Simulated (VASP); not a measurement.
# Pd (I4/mmm) in VASP: single point with PBE

Aim: the single point of Pd with PBE.

Everything below comes from runs of VASP 6.6.1. Logs are shortened: lines on timing, memory, paths and dates and some standing lists are left out, and cuts for length are marked.

### Step 1. The cell of the first run

The structure is tetragonal, space group I4/mmm (No. 139). The conventional cell has a = 2.781 Å, b = 2.781 Å, c = 3.699 Å, α = 90.00°, β = 90.00°, γ = 90.00°. Within 3.7 Å of Pd (site symmetry 4/mmm) lie 14 Pd at 2.70 to 3.70 Å.

### Step 2. Single point, PBE (strained)

Contents of INCAR:

```
SYSTEM = Pd
PREC = Accurate
ENCUT = 520
EDIFF = 1E-7
ISMEAR = 0
SIGMA = 0.1
LREAL = .False.
LASPH = .True.
NELM = 60
ALGO = Fast
ISIF = 2
LWAVE = .False.
LCHARG = .True.
GGA = PE
LELF = .True.
LVHAR = .True.
NBANDS = 11
```

Contents of KPOINTS:

```
regular mesh
0
Gamma
  16 16 16
  0 0 0
```

Contents of POSCAR:

```
Pd
1.0
    0.0000000000      1.8497360430      1.9664300430
    1.9664300430      0.0000000000      1.9664300430
    1.9664300430      1.8497360430      0.0000000000
Pd
1
Direct
    0.0000000000      0.0000000000      0.0000000000
```

Potentials or basis: VASP PAW PBE potentials, release 64 (Pd).

Command:

```
$ cat potpaw_PBE.64/Pd/POTCAR > POTCAR
$ mpirun -np 1 vasp_std > vasp.out
```

OUTCAR:

```text
SYSTEM = Pd
   PREC = Accurate
   ENCUT = 520
   EDIFF = 1E-7
   ISMEAR = 0
   LREAL = .False.
   LASPH = .True.
   NELM = 60
   ISIF = 2
   GGA = PE

 ion  position               nearest neighbor table
   1  0.000  0.000  0.000-

  LATTYP: Found a body centered tetragonal cell.
 ALAT       =     2.7809520363
 C/A-ratio  =     1.3302897848

  Lattice vectors:

 A1 = (   0.0000000000,  -1.8497360430,   1.9664300430)
 A2 = (   0.0000000000,  -1.8497360430,  -1.9664300430)
 A3 = (   1.9664300430,   1.8497360430,   0.0000000000)

Analysis of symmetry for initial positions (statically):
=====================================================================
 Subroutine PRICEL returns:
 Original cell was already a primitive cell.

 Routine SETGRP: Setting up the symmetry group for a
 body centered tetragonal supercell.

 Subroutine GETGRP returns: Found 16 space group operations
 (whereof 16 operations were pure point group operations)
 out of a pool of 16 trial point group operations.

The static configuration has the point symmetry D_4h.

Analysis of symmetry for dynamics (positions and initial velocities):
=====================================================================
 Subroutine PRICEL returns:
 Original cell was already a primitive cell.

 Routine SETGRP: Setting up the symmetry group for a
 body centered tetragonal supercell.

 Subroutine GETGRP returns: Found 16 space group operations
 (whereof 16 operations were pure point group operations)
 out of a pool of 16 trial point group operations.

The dynamic configuration has the point symmetry D_4h.

 Subroutine INISYM returns: Found 16 space group operations
 (whereof 16 operations are pure point group operations),
 and found     1 'primitive' translations

----------------------------------------------------------------------------------------

                                     Primitive cell

  volume of cell :      14.3053

  direct lattice vectors                    reciprocal lattice vectors
     0.000000000  1.849736043  1.966430043    -0.254267881  0.270308838  0.254267881
     1.966430043  0.000000000  1.966430043     0.254267881 -0.270308838  0.254267881
     1.966430043  1.849736043  0.000000000     0.254267881  0.270308838 -0.254267881

  length of vectors
     2.699698232  2.780952036  2.699698232     0.449856842  0.449856842  0.449856842

  position of ions in fractional coordinates (direct lattice)
     0.000000000  0.000000000  0.000000000

  ion indices of the primitive-cell ions
[... 81 lines left out ...]
   ISYM   =      2    0-nonsym 1-usesym 2-fastsym
   POTIM  = 0.5000    time-step for ionic-motion
   TEBEG  =    0.0;   TEEND  =   0.0 temperature during run
   PSTRESS=    0.0 pullay stress
   NELECT =      10.0000    total number of electrons
   NUPDOWN=      -1.0000    fix difference up-down
   EMIN   =  10.00;   EMAX   =-10.00  energy-range for DOS
   EFERMI =   0.00;   METHOD = LEGACY
   ISMEAR =     0;   SIGMA  =   0.10  broadening in eV -4-tet -1-fermi 0-gaus
   EFERMI_NEDOS =   21; number of points for ismear=-14 and -15
   IALGO  =     68    algorithm
   IMIX   =      4    mixing-type and parameters
     AMIX     =   0.40;   BMIX     =  1.00
     AMIX_MAG =   1.60;   BMIX_MAG =  1.00
  volume/ion in A,a.u.               =      14.31        96.54
  Fermi-wavevector in a.u.,A,eV,Ry     =   1.452923  2.745626 28.721695  2.110985
  Thomas-Fermi vector in A             =   2.570249
   LORBIT       =      0    0 simple, 1 ext, 2 COOP (PROOUT), +10 PAW based schemes
   GGA     = PE    functional components
   LHFCALC =     F    Hartree Fock is set to
   AEXX    =    0.0000 exact exchange contribution
   IVDW    =     0    specifies the selected vdW correction
   LEPSILON=     F    determine dielectric tensor
   LRPA    =     F    only Hartree local field effects (RPA)
 non-spin polarized calculation
 RMM-DIIS sequential band-by-band and
 Gauss-broadening in eV      SIGMA  =   0.10
  energy-cutoff  :      520.00
  volume of cell :       14.31
 maximum number of plane-waves:       403
   NGX =  9   NGY = 11   NGZ =  9

 number of electron      10.0000003 magnetization

 Free energy of the ion-electron system (eV)
  ---------------------------------------------------
  ext. energy  EPLUGINS =         0.00000000
  ---------------------------------------------------
  free energy    TOTEN  =        -5.17739602 eV

  energy without entropy =       -5.16637647  energy(sigma->0) =       -5.17188625

 E-fermi :  10.3296     XC(G=0): -13.3748

 val. band max:       10.3255660684   @ k =   0.2500  -0.3125   0.1875
 cond. band min:      10.3306370416   @ k =   0.4375   0.3125  -0.0000
 fundamental gap:      0.0050709732
 Fermi energy:        10.3295657949

 k-point     1 :       0.0000    0.0000    0.0000
  band No.  band energies     occupation
      1       2.9314      2.00000
      2       7.1644      2.00000
      3       7.1644      2.00000
      4       7.7353      2.00000
      5       8.7143      2.00000
      6       9.3043      2.00000
      7      27.5798      0.00000
      8      31.9460      0.00000
      9      31.9460      0.00000
     10      33.5613      0.00000
     11      37.7249      0.00000
[... 309 lines left out ...]
 k-point    24 :      -0.0625    0.0625    0.0000
  band No.  band energies     occupation
      1       3.3224      2.00000
      2       7.1179      2.00000
      3       7.3362      2.00000
      4       7.7227      2.00000
      5       8.7163      2.00000
      6       9.1989      2.00000
      7      27.9662      0.00000
      8      30.6705      0.00000
      9      31.8542      0.00000
     10      33.5684      0.00000
     11      38.5864      0.00000

 [... further k-points ...]

------------------------ aborting loop because EDIFF is reached ----------------------------------------

  FORCE on cell =-STRESS in cart. coord.  units (eV):
  Direction    XX          YY          ZZ          XY          YZ          ZX
  --------------------------------------------------------------------------------------
  -------------------------------------------------------------------------------------
  Total        1.1628012      1.3937078      1.1628012      0.0000000     -0.0000000      0.0000000
  in kB      130.2324764    156.0937703    130.2324764      0.0000000     -0.0000000      0.0000000
  external PRESSURE =     138.8529077 kB  Pullay stress =       0.0000000 kB

 VOLUME and BASIS-vectors are now :
 -----------------------------------------------------------------------------
  energy-cutoff  :      520.00
  volume of cell :       14.31
      direct lattice vectors                 reciprocal lattice vectors
     0.000000000  1.849736043  1.966430043    -0.254267881  0.270308838  0.254267881
     1.966430043  0.000000000  1.966430043     0.254267881 -0.270308838  0.254267881
     1.966430043  1.849736043  0.000000000     0.254267881  0.270308838 -0.254267881

 POSITION                                       TOTAL-FORCE (eV/Angst)
 -----------------------------------------------------------------------------------
      0.00000      0.00000      0.00000         0.000000      0.000000      0.000000
 -----------------------------------------------------------------------------------
    total drift:                                0.000000      0.000000     -0.000000

  FREE ENERGIE OF THE ION-ELECTRON SYSTEM (eV)
  ---------------------------------------------------
  free  energy   TOTEN  =        -5.1773960238 eV

  energy  without entropy=       -5.1663764673  energy(sigma->0) =       -5.17188625
```

Wall time 24 s (1 thread of Intel Xeon 6975P-C (Granite Rapids), shared host); peak memory 0.17 GiB.

What came out:

```
Free energy            : -5.1774 eV
Pressure               : 13.9 GPa
Band gap on the k mesh : zero (bands 5 and 6 overlap by 1.88 eV)
```

Stress tensor (GPa, compression positive):
```
13.02  0.00  0.00
 0.00 15.61  0.00
 0.00  0.00 13.02
```

Levels at points of the mesh, in eV from the Fermi level:
| k point | band 2 | band 3 | band 4 | band 5 | band 6 | band 7 | band 8 | band 9 |
| --- | --- | --- | --- | --- | --- | --- | --- | --- |
| (0.00, 0.00, 0.00) | -3.17 | -3.17 | -2.59 | -1.62 | -1.03 | 17.25 | 21.62 | 21.62 |
| (0.50, 0.00, 0.00) | -3.33 | -2.75 | -0.17 | 0.11 | 0.94 | 7.58 | 16.45 | 20.77 |
| (0.50, 0.50, 0.00) | -5.35 | -0.09 | 0.09 | 0.48 | 2.93 | 10.53 | 13.57 | 14.00 |
| (0.50, 0.00, 0.50) | -5.37 | -0.06 | 0.31 | 0.31 | 4.20 | 12.23 | 12.60 | 12.60 |

Caveat: the cell differs from its parent crystal (strained); the cell stands under pressure.
